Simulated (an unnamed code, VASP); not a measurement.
**Be: VASP beside the unnamed code**

File INCAR:

```
SYSTEM = Be
PREC = Accurate
ENCUT = 600
EDIFF = 1E-6
ISMEAR = 0
SIGMA = 0.1
LREAL = .FALSE.
LASPH = .TRUE.
NELM = 100
ALGO = Normal
ISIF = 3
LWAVE = .FALSE.
LCHARG = .FALSE.
GGA = PE
IBRION = 2
NSW = 100
EDIFFG = -0.01
```

The input KPOINTS:

```
Automatic mesh
0
G
  26 26 22
  0 0 0
```

The input POSCAR:

```
Be
1.0
    2.0258398565      0.0000000000      0.0000000000
    0.0000000000      2.0258398565      0.0000000000
    0.0000000000      0.0000000000      2.6124582519
Be
1
Direct
    0.0000000000      0.0000000000      0.0000000000
```

Input for the unnamed code:

```yaml
crystal:
  lattice:
    - [2.0258398565, 0.0, 0.0]
    - [0.0, 2.0258398565, 0.0]
    - [0.0, 0.0, 2.6124582519]
  atoms:
    - { symbol: Be, position: [0.0, 0.0, 0.0] }
basis:
  ecutwfc: 420
kpoints:
  mp_grid: { grid: [26, 26, 22] }
hamiltonian:
  xc: pbe
scf:
  occupations: { method: gaussian, width: 0.1 }
output:
  forces: true
  stress: true
  eigenvalues: true
relax:
  adjacent_minimum: "off"
  f_tol: 0.01
  max_steps: 80
  cell: { stress_tol: 0.05 }
```

Alike in both runs: task relaxation of cell and atoms; functional PBE; k mesh 26 × 26 × 22; occupations gaussian, width 0.1 eV; no spin polarisation.

|  | VASP | unnamed code |
| --- | --- | --- |
| version | VASP 6.6.1 | unnamed code |
| potentials or method | VASP PAW PBE potentials, release 64 (Be) | scalar-relativistic, plane waves, PAW |
| plane-wave cutoff (eV) | 600 | 420 |
| valence electrons in the cell | 2 | 2 |

|  | VASP | unnamed code | unnamed code less VASP |
| --- | --- | --- | --- |
| gap on the k mesh at the Fermi level, each at its own relaxed structure (eV) | none | none | - |
| relaxed volume (Å³/atom) | 10.84 | 10.83 | -0.010 |
| relaxed length of the cell vector where the two differ most in proportion (Å) | 2.023 | 2.022 | -0.0010 |

A gap of «none» marks a metal or a gap that the smearing closes.

Run times:

|  | VASP | unnamed code |
| --- | --- | --- |
| wall time | not given | 58 s |
| run on | 1 core | 1 thread |
| processor | AMD EPYC 7R13 (Zen 3) | Intel Xeon at 2.5 GHz (Skylake/Cascade Lake) |
| launch command | `mpirun -np 1 vasp_std > vasp.out` | `dft run input.yaml --threads 1 --pin off --max-ram 2560MiB --backend cpu --events-out ev --progress --plain --runs-dir out` |

Each time is that of a single run on a shared host, so it is rough. The unnamed code's time covers its whole relaxation, of 4 steps. The unnamed code was a development build. These times show the scale of the cost.
